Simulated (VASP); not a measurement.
Wanted: the native input for a VASP 6.6.1 run.

| Quantity | Value |
| --- | --- |
| Task | single point |
| Functional | PBE |
| Potentials or basis | VASP PAW PBE potentials, release 64 (Be, Zn, Te) |
| Cutoff | 520 eV |
| k mesh | 2 × 3 × 3 |
| Occupations | gaussian, width 0.2 eV |
| Spin | no spin polarisation |
| Dipole correction | no |
| Further INCAR settings | LREAL = Auto; ALGO = Normal; EDIFF = 1e-06; NBANDS = 76 |

The structure of BeZn3Te4 lies in POSCAR:

```
BeZn3Te4
1.0
    8.5767407035      0.0000000000      0.0000000000
    0.0000000000      7.3517522839      0.0000000000
    0.0000000000      0.0000000000      7.0189419219
Be Zn Te
2 6 8
Direct
    0.5000000000      0.1698768527      0.4991295729
    0.0000000000      0.8301231473     -0.0008704271
    0.0000000000      0.1589931826      0.5010243309
    0.7511866822      0.3316835004      0.0013001883
    0.2488133178      0.3316835004      0.0013001883
    0.5000000000      0.8410068174      0.0010243309
    0.2511866822      0.6683164996      0.5013001883
    0.7488133178      0.6683164996      0.5013001883
    0.2622653087      0.3240425682      0.3821246602
    0.7377346913      0.3240425682      0.3821246602
    0.0000000000      0.1451921439      0.8820204338
    0.5000000000      0.1737384157      0.8509759654
    0.7622653087      0.6759574318      0.8821246602
    0.2377346913      0.6759574318      0.8821246602
    0.0000000000      0.8262615843      0.3509759654
    0.5000000000      0.8548078561      0.3820204338
```

These files were run (other wordings do the same):

INCAR

```
ALGO = Normal
EDIFF = 1E-6
ENCUT = 520
GGA = PE
ISIF = 2
ISMEAR = 0
LASPH = T
LCHARG = F
LREAL = Auto
LWAVE = F
NBANDS = 76
NELM = 80
PREC = Accurate
SIGMA = 0.2
```

KPOINTS

```
k-points
0
Gamma
  2 3 3
```

Potentials or basis: VASP PAW PBE potentials, release 64 (Be, Zn, Te).

The run is started by

```console
$ cat potpaw_PBE.64/Be/POTCAR potpaw_PBE.64/Zn/POTCAR potpaw_PBE.64/Te/POTCAR > POTCAR
$ mpirun -np 1 vasp_std > vasp.out
```

Results of the run:

The pressure is 0.1 GPa. The largest force is 0.039 eV/Å. The band gap on the k mesh is 1.61 eV.

Caveat: spin-orbit coupling is left out, which moves the levels of the heavy elements.

Run time: 11 min on 1 thread of Intel Xeon 8259CL, with other jobs on the host, peak memory 0.51 GiB.
